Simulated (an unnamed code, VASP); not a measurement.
B4Rh in VASP and in the unnamed code

```
B Rh
1.0
     3.48986    0.00000    0.00000
     0.00000    3.48986    0.00000
     0.00000    0.00000    3.48986
B Rh
4 1
Direct
  0.50000 0.00000 0.00000
  0.00000 0.50000 0.00000
  0.00000 0.00000 0.50000
  0.00000 0.00000 0.00000
  0.50000 0.50000 0.50000
```

Alike in both runs: functional PBE; k mesh 6 × 6 × 6; occupations gaussian, width 0.1 eV; no spin polarisation.

The unnamed code relaxed the structure, and its values are those at the end. VASP's run is a single point on that final structure, the one shown.

|  | VASP | unnamed code |
| --- | --- | --- |
| version | VASP 6.6.1 | unnamed code |
| potentials or method | VASP PAW PBE potentials, release 64 (B, Rh_pv) | scalar-relativistic, plane waves, PAW |
| plane-wave cutoff (eV) | 500 | 420 |
| valence electrons in the cell | 27 | 29 |

|  | VASP | unnamed code | unnamed code less VASP |
| --- | --- | --- | --- |
| gap on the k mesh at the Fermi level (eV) | none | none | - |
| pressure (GPa) | 0.3 | 0.3 | -0.01 |

A gap of «none» marks a metal or a gap that the smearing closes. VASP's potentials hold 27 valence electrons a cell and the unnamed code's 29, so a difference there can come from the potentials and not from the codes.

Time and hardware:

|  | VASP | unnamed code |
| --- | --- | --- |
| wall time | not given | 5 s |
| run on | 1 core | 1 thread |
| processor | Intel Xeon 8259CL | Arm Neoverse V1 |
| launch command | `mpirun -np 1 vasp_std > vasp.out` | `dft run input.yaml --threads 1 --pin off --max-ram 2048MiB --backend cpu --events-out ev --progress --plain --runs-dir out` |

Each time is that of a single run on a host shared with other jobs, which can slow it. The unnamed code's time covers its whole relaxation, of 4 steps. The unnamed code was a development build. These times show the scale of the cost.
